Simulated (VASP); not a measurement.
Wanted: the native input for a VASP 6.6.1 run.

* Task: single point
* Functional: PBE
* Potentials or basis: VASP PAW PBE potentials, release 64 (Si, B, N)
* Cutoff: 600 eV
* k mesh: 6 × 6 × 6
* Occupations: gaussian, width 0.1 eV
* Spin: no spin polarisation
* Dipole correction: no
* Further INCAR settings: ALGO = Normal; EDIFF = 1e-06; NBANDS = 13

The structure of SiBN lies in POSCAR:

```
SiBN
1.0
    3.3491327300      0.0000000000      0.0000000000
   -1.6745663600      2.9004340200      0.0000000000
    0.0000000000      0.0000000000      3.0992424000
Si B N
1 1 1
Direct
    0.6666666700      0.3333333300      0.5000000000
    0.3333333300      0.6666666700      0.5000000000
    0.0000000000      0.0000000000      0.0000000000
```

The cell was generated, and may not be a known phase.

One way to write it, as run:

INCAR

```
SYSTEM = SiBN
ALGO = Normal ; EDIFF = 1E-6
ENCUT = 600 ; GGA = PE
GGA_COMPAT = .False. ; ISIF = 2
ISMEAR = 0 ; LASPH = .True.
LCHARG = .False. ; LREAL = .False.
LWAVE = .False. ; NBANDS = 13
NELM = 120 ; PREC = Accurate
SIGMA = 0.1
```

KPOINTS

```
k-points
0
Gamma
  6 6 6
  0 0 0
```

Potentials or basis: VASP PAW PBE potentials, release 64 (Si, B, N).

Run with:

```console
$ cat potpaw_PBE.64/Si/POTCAR potpaw_PBE.64/B/POTCAR potpaw_PBE.64/N/POTCAR > POTCAR
$ mpirun -np 1 vasp_std > vasp.out
```

Results of the run:

```json
{
  "Pressure": "5.5 GPa",
  "Band gap on the k mesh": "zero (bands 6 and 7 overlap by 1.54 eV)"
}
```

Caveat: the k points lie up to 0.36 Å⁻¹ apart, too coarse for converged energies and pressures of a metal.

It used 12 s of CPU time on 1 thread of Intel Xeon 8481C, with other jobs on the host.
